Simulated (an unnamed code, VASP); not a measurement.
**As2Se in VASP and in the unnamed code**

The input POSCAR:

```
As2Se
1.0
   -3.4043198681      3.4043198681      2.7938470520
    3.4043198681     -3.4043198681      2.7938470520
    3.4043198681      3.4043198681     -2.7938470520
As Se
4 2
Direct
    0.8750000000      0.1250000000      0.7500000000
    0.3750000000      0.1250000000      0.2500000000
    0.8750000000      0.6250000000      0.7500000000
    0.8750000000      0.1250000000      0.2500000000
    0.5000000000      0.5000000000      0.0000000000
    0.2500000000      0.7500000000      0.5000000000
```

INCAR.step1

```
  ALGO = Normal
  EDIFF = 1E-4
  ENCUT = 520
  GGA = PE
  ISMEAR = 0
  LASPH = True
  LCHARG = False
  LREAL = False
  LWAVE = True
  NBANDS = 25
  NELM = 60
  PREC = Accurate
  SIGMA = 0.15
```

Contents of INCAR.step2:

```
  ALGO = Normal
  EDIFF = 1E-7
  ENCUT = 520
  ISIF = 2
  ISMEAR = 0
  ISTART = 1
  LASPH = True
  LCHARG = False
  LMIXTAU = True
  LREAL = False
  LWAVE = False
  METAGGA = R2SCAN
  NBANDS = 25
  NELM = 60
  PREC = Accurate
  SIGMA = 0.15
```

KPOINTS

```
k-points
0
Gamma
  12 12 12
```

Input for the unnamed code:

```yaml
crystal:
  lattice:
    - [-3.4043198681, 3.4043198681, 2.793847052]
    - [3.4043198681, -3.4043198681, 2.793847052]
    - [3.4043198681, 3.4043198681, -2.793847052]
  atoms:
    - { symbol: As, position: [0.875, 0.125, 0.75] }
    - { symbol: As, position: [0.375, 0.125, 0.25] }
    - { symbol: As, position: [0.875, 0.625, 0.75] }
    - { symbol: As, position: [0.875, 0.125, 0.25] }
    - { symbol: Se, position: [0.5, 0.5, 0.0] }
    - { symbol: Se, position: [0.25, 0.75, 0.5] }
basis:
  ecutwfc: 500
kpoints:
  mp_grid: { grid: [12, 12, 12] }
hamiltonian:
  xc: r2scan
scf:
  occupations: { method: gaussian, width: 0.15 }
output:
  forces: true
  stress: true
  eigenvalues: true
```

Alike in both runs: task single point; functional r2SCAN; k mesh 12 × 12 × 12; occupations gaussian, width 0.15 eV; no spin polarisation.

|  | VASP | unnamed code |
| --- | --- | --- |
| version | VASP 6.6.1 | unnamed code |
| potentials or method | VASP PAW PBE potentials, release 64 (As, Se) | scalar-relativistic, plane waves, PAW |
| plane-wave cutoff (eV) | 520 | 500 |
| valence electrons in the cell | 32 | 92 |

|  | VASP | unnamed code | unnamed code less VASP |
| --- | --- | --- | --- |
| gap on the k mesh at the Fermi level (eV) | none | none | - |
| pressure (GPa) | -1.4 | -1.3 | +0.08 |
| traceless stress, the component that is largest in VASP (GPa) | -5.18 | -5.17 | +0.015 |

VASP's potentials were made for PBE, not for r2SCAN. A gap of «none» marks a metal or a gap that the smearing closes. VASP's potentials hold 32 valence electrons a cell and the unnamed code's 92, so a difference there can come from the potentials and not from the codes.

How long it took:

- unnamed code: 151 s of wall time on 1 thread of an Arm Neoverse V1, started by `dft run input.yaml --threads 1 --pin off --max-ram 2560MiB --backend cpu --events-out ev --progress --plain --runs-dir out`.

Each run was timed once on a shared host, so it is rough. A run may also have computed things that aren't shown. The unnamed code was a development build. These times show the scale of the cost.
